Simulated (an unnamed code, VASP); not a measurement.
SnSe in VASP and in the unnamed code

```
Sn Se
1.0
    -0.09085    3.03161    2.98744
     2.98841    0.00833    2.88827
     2.97447    2.91850    0.02226
Sn Se
1 1
Direct
  0.99453 0.00213 0.99771
  0.49600 0.50452 0.48345
```

Alike in both runs: task single point; functional PBEsol; dispersion D3(BJ); k mesh 4 × 4 × 4; no spin polarisation.

```csv
,VASP,unnamed code
version,VASP 6.6.1,unnamed code
potentials or method,"VASP PAW PBE potentials, release 64 (Sn_d, Se), cutoff 500 eV","plane waves, PAW"
occupations,"gaussian, width 0.01 eV",fixed
valence electrons in the cell,20,30
```

The unnamed code gave:

- pressure (GPa): -3.5
- traceless stress, the component that is largest in VASP (GPa): -2.12
- rms of the force components (eV/Å): 0.007

**Question.** What did VASP give for the same quantities?

**Answer.** Pressure (GPa): -3.5; traceless stress, the component that is largest in VASP (GPa): -2.13; rms of the force components (eV/Å): 0.007.

VASP's potentials were made for PBE, not for PBEsol. Atom by atom the forces differ by 0.001 eV/Å (rms over components). VASP's potentials hold 20 valence electrons a cell and the unnamed code's 30, so a difference there can come from the potentials and not from the codes. The unnamed code's warnings: stress scf threshold loose.

The k mesh is coarse, so the values compare programs but aren't converged.
